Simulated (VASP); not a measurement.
# CuTe (F-43m) in VASP: further runs

The runs below take CuTe through single point, with LDA.

Program: VASP 6.6.1. These are calculated values, not measurements. Logs are shortened: lines on timing, memory, paths and dates and some standing lists are left out, and cuts for length are marked.

## (1) The cell of the first run

Symmetry: F-43m, No. 216, cubic system. Conventional cell: a = 6.337 Å, b = 6.337 Å, c = 6.337 Å, α = 90.00°, β = 90.00°, γ = 90.00°. Cu (site symmetry -43m) has 4 Te at 2.74 Å within 3.6 Å. Within 3.6 Å of Te (site symmetry -43m) lie 4 Cu at 2.74 Å.

## (2) Single point, LDA, collinear spin

File INCAR:

```
SYSTEM = CuTe
ALGO = Normal ; EDIFF = 1E-6
ENCUT = 600 ; GGA = CA
GGA_COMPAT = .FALSE. ; ISIF = 2
ISMEAR = 0 ; ISPIN = 2
LASPH = .TRUE. ; LCHARG = .FALSE.
LMAXMIX = 4 ; LORBIT = 11
LREAL = .FALSE. ; LWAVE = .FALSE.
MAGMOM = 1 0 ; NBANDS = 20
NELM = 200 ; PREC = Accurate
SIGMA = 0.05
```

File KPOINTS:

```
k-points
0
G
  5 5 5
  0 0 0
```

File POSCAR:

```
CuTe
1.0
    0.0000000000      3.1685600600      3.1685600600
    3.1685600600      0.0000000000      3.1685600600
    3.1685600600      3.1685600600      0.0000000000
Cu Te
1 1
Direct
    0.0000000000      0.0000000000      0.0000000000
    0.2500000000      0.2500000000      0.2500000000
```

Potentials or basis: VASP PAW LDA potentials, release 64 (Cu, Te).

On the command line:

```console
$ cat potpaw_LDA.64/Cu/POTCAR potpaw_LDA.64/Te/POTCAR > POTCAR
$ mpirun -np 1 vasp_std > vasp.out
```

OUTCAR:

```text
SYSTEM = CuTe
   EDIFF = 1E-6
   ENCUT = 600
   GGA = CA
   ISIF = 2
   ISMEAR = 0
   ISPIN = 2
   LASPH = .TRUE.
   LORBIT = 11
   LREAL = .FALSE.
   NELM = 200
   PREC = Accurate

 ion  position               nearest neighbor table
   1  0.000  0.000  0.000-   2 2.74   2 2.74   2 2.74   2 2.74
   2  0.250  0.250  0.250-   1 2.74   1 2.74   1 2.74   1 2.74

  LATTYP: Found a face centered cubic cell.
 ALAT       =     6.3371201200

  Lattice vectors:

 A1 = (   0.0000000000,   3.1685600600,   3.1685600600)
 A2 = (   3.1685600600,   0.0000000000,   3.1685600600)
 A3 = (   3.1685600600,   3.1685600600,   0.0000000000)

Analysis of symmetry for initial positions (statically):
=====================================================================
 Subroutine PRICEL returns:
 Original cell was already a primitive cell.

 Routine SETGRP: Setting up the symmetry group for a
 face centered cubic supercell.

 Subroutine GETGRP returns: Found 24 space group operations
 (whereof 24 operations were pure point group operations)
 out of a pool of 48 trial point group operations.

The static configuration has the point symmetry T_d .

Analysis of symmetry for dynamics (positions and initial velocities):
=====================================================================
 Subroutine PRICEL returns:
 Original cell was already a primitive cell.

 Routine SETGRP: Setting up the symmetry group for a
 face centered cubic supercell.

 Subroutine GETGRP returns: Found 24 space group operations
 (whereof 24 operations were pure point group operations)
 out of a pool of 48 trial point group operations.

The dynamic configuration has the point symmetry T_d .

Analysis of structural, dynamic, and magnetic symmetry:
=====================================================================
 Subroutine PRICEL returns:
 Original cell was already a primitive cell.

 Routine SETGRP: Setting up the symmetry group for a
 face centered cubic supercell.

 Subroutine GETGRP returns: Found 24 space group operations
 (whereof 24 operations were pure point group operations)
 out of a pool of 48 trial point group operations.

The overall configuration has the point symmetry T_d .

 Subroutine INISYM returns: Found 24 space group operations
 (whereof 24 operations are pure point group operations),
 and found     1 'primitive' translations

----------------------------------------------------------------------------------------

                                     Primitive cell

  volume of cell :      63.6232

  direct lattice vectors                    reciprocal lattice vectors
     0.000000000  3.168560060  3.168560060    -0.157800386  0.157800386  0.157800386
     3.168560060  0.000000000  3.168560060     0.157800386 -0.157800386  0.157800386
     3.168560060  3.168560060  0.000000000     0.157800386  0.157800386 -0.157800386

  length of vectors
     4.481020610  4.481020610  4.481020610     0.273318286  0.273318286  0.273318286

  position of ions in fractional coordinates (direct lattice)
     0.000000000  0.000000000  0.000000000
     0.250000000  0.250000000  0.250000000

  ion indices of the primitive-cell ions
   primitive index   ion index
                 1           1
                 2           2

----------------------------------------------------------------------------------------

 KPOINTS: k-points

Automatic generation of k-mesh.
 Grid dimensions read from file:
 generate k-points for:    5    5    5

 Generating k-lattice:

  Cartesian coordinates                     Fractional coordinates (reciprocal lattice)
    -0.031560077  0.031560077  0.031560077     0.200000000  0.000000000  0.000000000
     0.031560077 -0.031560077  0.031560077     0.000000000  0.200000000  0.000000000
     0.031560077  0.031560077 -0.031560077     0.000000000  0.000000000  0.200000000

  Length of vectors
     0.054663657  0.054663657  0.054663657

  Shift w.r.t. Gamma in fractional coordinates (k-lattice)
     0.000000000  0.000000000  0.000000000

 Subroutine IBZKPT returns following result:
 ===========================================

 Found     10 irreducible k-points:

 Following reciprocal coordinates:
            Coordinates               Weight
  0.000000  0.000000  0.000000      1.000000
  0.200000  0.000000  0.000000      8.000000
  0.400000  0.000000  0.000000      8.000000
  0.200000  0.200000  0.000000      6.000000
  0.400000  0.200000  0.000000     24.000000
 -0.400000  0.200000  0.000000     24.000000
 -0.200000  0.200000  0.000000     12.000000
  0.400000  0.400000  0.000000      6.000000
 -0.400000  0.400000  0.000000     12.000000
 -0.400000  0.400000  0.200000     24.000000
   k-points           NKPTS =     10   k-points in BZ     NKDIM =     10   number of bands    NBANDS=     20
   number of dos      NEDOS =    301   number of ions     NIONS =      2
   total plane-waves  NPLWV =  46656
   dimension x,y,z NGX =    36 NGY =   36 NGZ =   36
   dimension x,y,z NGXF=    72 NGYF=   72 NGZF=   72
   ions per type =               1   1
   NGX,Y,Z   is equivalent  to a cutoff of  13.36, 13.36, 13.36 a.u.
   NGXF,Y,Z  is equivalent  to a cutoff of  26.71, 26.71, 26.71 a.u.
 SYSTEM =  CuTe
   PREC   = accura    normal or accurate (medium, high low for compatibility)
   ISTART =      0    job   : 0-new  1-cont  2-samecut
   ICHARG =      2    charge: 1-file 2-atom 10-const
   ISPIN  =      2    spin polarized calculation?
   LNONCOLLINEAR =      F non collinear calculations
   LSORBIT =      F    spin-orbit coupling
   LASPH  =      T    aspherical Exc in radial PAW
   ENCUT  =  600.0 eV  44.10 Ry    6.64 a.u.   8.95  8.95  8.95*2*pi/ulx,y,z
   NELM   =    200;   NELMIN=  2; NELMDL= -5     # of ELM steps
   EDIFF  = 0.1E-05   stopping-criterion for ELM
   LREAL  =      F    real-space projection
[... 7 lines left out ...]
   TEBEG  =    0.0;   TEEND  =   0.0 temperature during run
   PSTRESS=    0.0 pullay stress
   NELECT =      17.0000    total number of electrons
   NUPDOWN=      -1.0000    fix difference up-down
   EMIN   =  10.00;   EMAX   =-10.00  energy-range for DOS
   EFERMI =   0.00;   METHOD = LEGACY
   ISMEAR =     0;   SIGMA  =   0.05  broadening in eV -4-tet -1-fermi 0-gaus
   EFERMI_NEDOS =   21; number of points for ismear=-14 and -15
   IALGO  =     38    algorithm
   IMIX   =      4    mixing-type and parameters
     AMIX     =   0.40;   BMIX     =  1.00
     AMIX_MAG =   1.60;   BMIX_MAG =  1.00
  volume/ion in A,a.u.               =      31.81       214.68
  Fermi-wavevector in a.u.,A,eV,Ry     =   1.054434  1.992590 15.127366  1.111830
  Thomas-Fermi vector in A             =   2.189593
   LORBIT       =     11    0 simple, 1 ext, 2 COOP (PROOUT), +10 PAW based schemes
   GGA     = CA    functional components
   LHFCALC =     F    Hartree Fock is set to
   AEXX    =    0.0000 exact exchange contribution
   IVDW    =     0    specifies the selected vdW correction
   LEPSILON=     F    determine dielectric tensor
   LRPA    =     F    only Hartree local field effects (RPA)
 spin polarized calculation
 Gauss-broadening in eV      SIGMA  =   0.05
  energy-cutoff  :      600.00
  volume of cell :       63.62
 maximum number of plane-waves:      2148
   NGX = 17   NGY = 17   NGZ = 17

 number of electron      16.9999999 magnetization      -0.0014744

 number of electron      16.9999999 magnetization       0.0001801

 Free energy of the ion-electron system (eV)
  ---------------------------------------------------
  ext. energy  EPLUGINS =         0.00000000
  ---------------------------------------------------
  free energy    TOTEN  =        -7.79132267 eV

  energy without entropy =       -7.78821632  energy(sigma->0) =       -7.78976949

 E-fermi :   2.2097     XC(G=0):  -8.7725

 val. band max:        2.1724437888   @ k =  -0.4000   0.2000   0.0000
 cond. band min:       2.4481109009   @ k =   0.2000   0.2000   0.0000
 fundamental gap:      0.2756671121
 Fermi energy:         2.2096948597

 spin component 1

 k-point     1 :       0.0000    0.0000    0.0000
  band No.  band energies     occupation
      1      -8.6004      1.00000
      2      -0.3354      1.00000
      3      -0.3354      1.00000
      4      -0.3354      1.00000
      5       0.3881      1.00000
      6       0.3881      1.00000
[... 12 lines left out ...]
     19      13.3239      0.00000
     20      15.7648      0.00000

 k-point     2 :       0.2000    0.0000    0.0000
  band No.  band energies     occupation
      1      -8.4124      1.00000
      2      -0.6002      1.00000
      3      -0.2976      1.00000
      4      -0.2976      1.00000
      5       0.3821      1.00000
      6       0.3821      1.00000
[... 12 lines left out ...]
     19      15.6346      0.00000
     20      18.1182      0.00000

 k-point     3 :       0.4000    0.0000    0.0000
  band No.  band energies     occupation
      1      -8.0617      1.00000
      2      -1.2768      1.00000
      3      -0.2436      1.00000
      4      -0.2436      1.00000
      5       0.3932      1.00000
      6       0.3932      1.00000
[... 12 lines left out ...]
     19      15.8409      0.00000
     20      17.7791      0.00000

 k-point     4 :       0.2000    0.2000    0.0000
  band No.  band energies     occupation
      1      -8.3492      1.00000
      2      -0.6723      1.00000
      3      -0.2733      1.00000
      4      -0.2733      1.00000
      5       0.3495      1.00000
      6       0.4046      1.00000
[... 104 lines left out ...]
     19      17.3359      0.00000
     20      17.4344      0.00000

 k-point     9 :      -0.4000    0.4000    0.0000
  band No.  band energies     occupation
      1      -7.7902      1.00000
      2      -1.3094      1.00000
      3      -0.2540      1.00000
      4      -0.0933      1.00000
      5       0.3546      1.00000
      6       0.4090      1.00000
[... 12 lines left out ...]
     19      17.1195      0.00000
     20      17.7503      0.00000

 k-point    10 :      -0.4000    0.4000    0.2000
  band No.  band energies     occupation
      1      -7.8392      1.00000
      2      -1.1303      1.00000
      3      -0.4580      1.00000
      4      -0.0974      1.00000
      5       0.3515      1.00000
      6       0.3936      1.00000
[... 12 lines left out ...]
     19      16.7371      0.00000
     20      17.8163      0.00000
 Fermi energy:         2.2096948597

 spin component 2

 k-point     1 :       0.0000    0.0000    0.0000
  band No.  band energies     occupation
      1      -8.6004      1.00000
      2      -0.3353      1.00000
      3      -0.3353      1.00000
      4      -0.3353      1.00000
      5       0.3882      1.00000
      6       0.3882      1.00000
[... 12 lines left out ...]
     19      13.3239      0.00000
     20      15.7648      0.00000

 k-point     2 :       0.2000    0.0000    0.0000
  band No.  band energies     occupation
      1      -8.4124      1.00000
      2      -0.6001      1.00000
      3      -0.2974      1.00000
      4      -0.2974      1.00000
      5       0.3823      1.00000
      6       0.3823      1.00000
[... 12 lines left out ...]
     19      15.6346      0.00000
     20      18.1183      0.00000

 k-point     3 :       0.4000    0.0000    0.0000
  band No.  band energies     occupation
      1      -8.0617      1.00000
      2      -1.2768      1.00000
      3      -0.2435      1.00000
      4      -0.2435      1.00000
      5       0.3934      1.00000
      6       0.3934      1.00000
[... 12 lines left out ...]
     19      15.8409      0.00000
     20      17.7791      0.00000

 k-point     4 :       0.2000    0.2000    0.0000
  band No.  band energies     occupation
      1      -8.3492      1.00000
      2      -0.6723      1.00000
      3      -0.2731      1.00000
      4      -0.2731      1.00000
      5       0.3496      1.00000
      6       0.4047      1.00000
[... 107 lines left out ...]
 k-point     9 :      -0.4000    0.4000    0.0000
  band No.  band energies     occupation
      1      -7.7902      1.00000
      2      -1.3094      1.00000
      3      -0.2539      1.00000
      4      -0.0931      1.00000
      5       0.3547      1.00000
      6       0.4091      1.00000
[... 12 lines left out ...]
     19      17.1196      0.00000
     20      17.7517      0.00000

 k-point    10 :      -0.4000    0.4000    0.2000
  band No.  band energies     occupation
      1      -7.8392      1.00000
      2      -1.1303      1.00000
      3      -0.4579      1.00000
      4      -0.0973      1.00000
      5       0.3516      1.00000
      6       0.3937      1.00000
[... 12 lines left out ...]
     19      16.7371      0.00000
     20      17.8164      0.00000

------------------------ aborting loop because EDIFF is reached ----------------------------------------

  FORCE on cell =-STRESS in cart. coord.  units (eV):
  Direction    XX          YY          ZZ          XY          YZ          ZX
  --------------------------------------------------------------------------------------
  -------------------------------------------------------------------------------------
  Total       -4.2423973     -4.2423973     -4.2423973     -0.0000000      0.0000000      0.0000000
  in kB     -106.8331643   -106.8331643   -106.8331643     -0.0000000      0.0000000      0.0000000
  external PRESSURE =    -106.8331643 kB  Pullay stress =       0.0000000 kB

 VOLUME and BASIS-vectors are now :
 -----------------------------------------------------------------------------
  energy-cutoff  :      600.00
  volume of cell :       63.62
      direct lattice vectors                 reciprocal lattice vectors
     0.000000000  3.168560060  3.168560060    -0.157800386  0.157800386  0.157800386
     3.168560060  0.000000000  3.168560060     0.157800386 -0.157800386  0.157800386
     3.168560060  3.168560060  0.000000000     0.157800386  0.157800386 -0.157800386

 POSITION                                       TOTAL-FORCE (eV/Angst)
 -----------------------------------------------------------------------------------
      0.00000      0.00000      0.00000         0.000000      0.000000      0.000000
      1.58428      1.58428      1.58428        -0.000000     -0.000000     -0.000000
 -----------------------------------------------------------------------------------
    total drift:                                0.000000      0.000000      0.000000

  FREE ENERGIE OF THE ION-ELECTRON SYSTEM (eV)
  ---------------------------------------------------
  free  energy   TOTEN  =        -7.7913226651 eV

  energy  without entropy=       -7.7882163232  energy(sigma->0) =       -7.78976949

 total charge

# of ion       s       p       d       tot
------------------------------------------
    1        0.378   0.228   9.190   9.796
    2        1.379   1.881   0.029   3.289
--------------------------------------------------
tot          1.757   2.109   9.219  13.085

 magnetization (x)

# of ion       s       p       d       tot
------------------------------------------
    1       -0.000   0.000   0.000   0.000
    2        0.000   0.000  -0.000   0.000
--------------------------------------------------
tot          0.000   0.000   0.000   0.000
```

Run time: 24 s. Hardware: 1 thread of Intel Xeon 8481C, shared host; peak memory 0.19 GiB.

What came out:

| Item | Value |
| --- | --- |
| Free energy | -7.7913 eV |
| Pressure | -10.7 GPa |
| Net moment | 0.00 μB per cell |
| Valence electrons inside the program's atomic spheres | Cu 9.80; Te 3.29 |

Caveat: the cell stands under tension; spin-orbit coupling is left out, which moves the levels of the heavy elements.

## (3) Single point, LDA, collinear spin, zero start

File INCAR:

```
SYSTEM = CuTe
  ALGO = Normal
  EDIFF = 1E-6
  ENCUT = 600
  GGA_COMPAT = .FALSE.
  ISIF = 2
  ISMEAR = 0
  ISPIN = 2
  LASPH = .TRUE.
  LCHARG = .FALSE.
  LMAXMIX = 4
  LORBIT = 11
  LREAL = .FALSE.
  LWAVE = .FALSE.
  MAGMOM = 0 0
  NBANDS = 20
  NELM = 200
  PREC = Accurate
  SIGMA = 0.05
```

KPOINTS is that of step 2.

POSCAR is that of step 2.

Potentials or basis: VASP PAW LDA potentials, release 64 (Cu, Te).

On the command line:

```console
$ cat potpaw_LDA.64/Cu/POTCAR potpaw_LDA.64/Te/POTCAR > POTCAR
$ mpirun -np 1 vasp_std > vasp.out
```

It took 29 s on 1 thread of Intel Xeon 8481C, shared host; peak memory 0.19 GiB.

It converged, with:

```yaml
Free_energy: -7.7913 eV
Pressure: -10.7 GPa
Net_moment: 0.00 μB per cell
Valence_electrons_inside_the_program's_atomic_spheres: Cu 9.80; Te 3.29
```

Levels at points of the mesh, in eV from the Fermi level:
Spin up:
| k point | band 4 | band 5 | band 6 | band 7 | band 8 | band 9 | band 10 | band 11 | band 12 | band 13 |
| --- | --- | --- | --- | --- | --- | --- | --- | --- | --- | --- |
| (0.00, 0.00, 0.00) | -2.54 | -1.82 | -1.82 | 1.01 | 1.01 | 1.01 | 1.99 | 5.59 | 5.59 | 5.59 |
Spin down:
| k point | band 4 | band 5 | band 6 | band 7 | band 8 | band 9 | band 10 | band 11 | band 12 | band 13 |
| --- | --- | --- | --- | --- | --- | --- | --- | --- | --- | --- |
| (0.00, 0.00, 0.00) | -2.54 | -1.82 | -1.82 | 1.01 | 1.01 | 1.01 | 1.99 | 5.59 | 5.59 | 5.59 |

Caveat: the cell stands under tension; no moment was typed at the start, so none could form; spin-orbit coupling is left out, which moves the levels of the heavy elements.
